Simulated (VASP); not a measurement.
A run of VASP 6.6.1 is set up as follows.

File INCAR:

```
SYSTEM = Re
  PREC = Accurate
  ENCUT = 520
  EDIFF = 1E-8
  ISMEAR = -1
  SIGMA = 0.05
  LREAL = .FALSE.
  LASPH = .TRUE.
  NELM = 120
  ALGO = Normal
  ISIF = 2
  LWAVE = .FALSE.
  LCHARG = .FALSE.
  LEFG = .TRUE.
  NBANDS = 14
  GGA_COMPAT = .FALSE.
```

KPOINTS

```
regular mesh
0
G
  14 14 8
  0 0 0
```

The input POSCAR:

```
Re
1.0
    2.6809881046      0.0000000000      0.0000000000
   -1.3404940523      2.3218038058      0.0000000000
    0.0000000000      0.0000000000      4.1620000000
Re
2
Direct
    0.3333333333      0.6666666667      0.2500000000
    0.6666666667      0.3333333333      0.7500000000
```

Potentials or basis: VASP PAW LDA potentials, release 64 (Re).

The run is started by

```sh
$ cat potpaw_LDA.64/Re/POTCAR > POTCAR
$ mpirun -np 1 vasp_std > vasp.out
```

(1) Predict the pressure.

(2) Predict the band gap on the k mesh.

Results:

(1) 55.1 GPa.

(2) zero (bands 7 and 8 overlap by 4.06 eV).

Caveat: the cell differs from its parent crystal (equal xx and yy strain of +3 %); the stress differs along the axes, from 47 to 72 GPa; without QUAD_EFG the Cq values of the log hold for a quadrupole moment of 1 mb, not for the nuclei; spin-orbit coupling is left out, which moves the levels of the heavy elements.

The VASP run behind this (2 atoms in its input) took 32 s (wall time) on one MPI rank of Intel Xeon 8481C. The host was shared with other jobs, which can slow a run.
